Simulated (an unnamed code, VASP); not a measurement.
Si16Ni16H: VASP beside the unnamed code

```
Si Ni H
1.0
    -5.13841    3.39706    5.59850
     5.13841   -3.39706    5.59850
     5.13841    3.39706   -5.59850
Si Ni H
16 16 1
Direct
  0.16290 0.20243 0.78914
  0.15446 0.69051 0.28612
  0.66438 0.20344 0.28881
  0.66341 0.70258 0.78861
  0.32764 0.29519 0.21589
  0.32712 0.79475 0.71746
  0.83016 0.29539 0.71834
  0.82751 0.79459 0.21825
  0.33182 0.13354 0.55239
  0.32853 0.61757 0.03958
  0.82650 0.11444 0.03841
  0.82634 0.61558 0.53999
  0.16229 0.38302 0.46688
  0.16184 0.87964 0.96240
  0.66618 0.38304 0.97088
  0.66726 0.87947 0.46775
  0.46383 0.09661 0.88165
  0.46273 0.59693 0.38175
  0.96492 0.09636 0.38253
  0.96536 0.59731 0.88461
  0.02457 0.39469 0.12064
  0.02736 0.90036 0.62350
  0.52850 0.40213 0.62446
  0.52727 0.90164 0.12487
  0.02731 0.40936 0.63338
  0.02737 0.90766 0.13276
  0.52660 0.40939 0.13275
  0.52565 0.90776 0.63069
  0.46540 0.09169 0.37623
  0.46495 0.58922 0.87385
  0.96345 0.08669 0.87308
  0.96207 0.58695 0.37483
  0.31680 0.92930 0.36261
```

Alike in both runs: functional PBE; k mesh 3 × 2 × 3; occupations methfessel-paxton of order 1, width 0.1 eV; no spin polarisation.

The unnamed code relaxed the structure, and its values are those at the end. VASP's run is a single point on that final structure, the one shown.

|  | VASP | unnamed code |
| --- | --- | --- |
| version | VASP 6.6.1 | unnamed code |
| potentials or method | VASP PAW PBE potentials, release 64 (Si, Ni, H) | plane-wave PAW DFT |
| plane-wave cutoff (eV) | 520 | 420 |
| valence electrons in the cell | 225 | 353 |

VASP gave:

```
rms of the force components (eV/Å) : 0.008
```

Question: Estimate the unnamed code's values.

Answer: rms of the force components (eV/Å): 0.006.

The functional is the same, so the differences come from potentials, cutoffs and numerics. VASP's potentials hold 225 valence electrons a cell and the unnamed code's 353, so a difference there can come from the potentials and not from the codes.

The k mesh is coarse, so the values compare programs but aren't converged.

Time and hardware:

- unnamed code: 112 s of wall time on 8 threads of an Intel Xeon Platinum 8259CL (Skylake/Cascade Lake), started by `dft run input.yaml --threads 8 --pin off --max-ram 18841MiB --backend cpu --events-out ev --progress --plain --runs-dir out`.

Each run was timed once on a host shared with other jobs, which can slow it. The unnamed code's time covers its whole relaxation, of 14 steps. The unnamed code was a development build.
